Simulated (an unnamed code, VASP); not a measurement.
**One calculation of TiC, two programs**

```
Ti C
1.0
     0.00000    2.14669    2.14669
     2.14669    0.00000    2.14669
     2.14669    2.14669    0.00000
Ti C
1 1
Direct
  0.00137 0.00143 0.00317
  0.49863 0.49857 0.49683
```

Change from the starting cell: all atoms moved at random, sigma 0.02 Å a component; relaxed back.

Alike in both runs: task relaxation of cell and atoms; functional PBEsol; k mesh 14 × 14 × 14; occupations gaussian, width 0.15 eV; no spin polarisation.

|  | VASP | unnamed code |
| --- | --- | --- |
| version | VASP 6.6.1 | unnamed code |
| potentials or method | VASP PAW PBE potentials, release 64 (Ti_sv, C) | scalar-relativistic, plane waves, PAW |
| plane-wave cutoff (eV) | 600 | 420 |
| valence electrons in the cell | 16 | 16 |

|  | VASP | unnamed code | unnamed code less VASP |
| --- | --- | --- | --- |
| gap on the k mesh at the Fermi level, each at its own relaxed structure (eV) | none | none | - |
| relaxed volume (Å³/atom) | 9.90 | 9.89 | -0.005 |
| relaxed length of the cell vector where the two differ most in proportion (Å) | 3.036 | 3.036 | -0.0002 |

VASP's potentials were made for PBE, not for PBEsol. A gap of «none» marks a metal or a gap that the smearing closes.

Run times:

|  | VASP | unnamed code |
| --- | --- | --- |
| wall time | not given | 31 s |
| run on | 1 core | 2 threads |
| processor | Intel Xeon Platinum 8375C (Ice Lake) | AMD EPYC 9R45 (Zen 5) |
| launch command | `mpirun -np 1 vasp_std > vasp.out` | `dft run input.yaml --threads 2 --pin off --max-ram 5120MiB --backend cpu --events-out ev --progress --plain --runs-dir out` |

Each time is that of a single run on a shared host, so it is rough. The unnamed code's time covers its whole relaxation, of 6 steps. The unnamed code was a development build. These times show the scale of the cost.
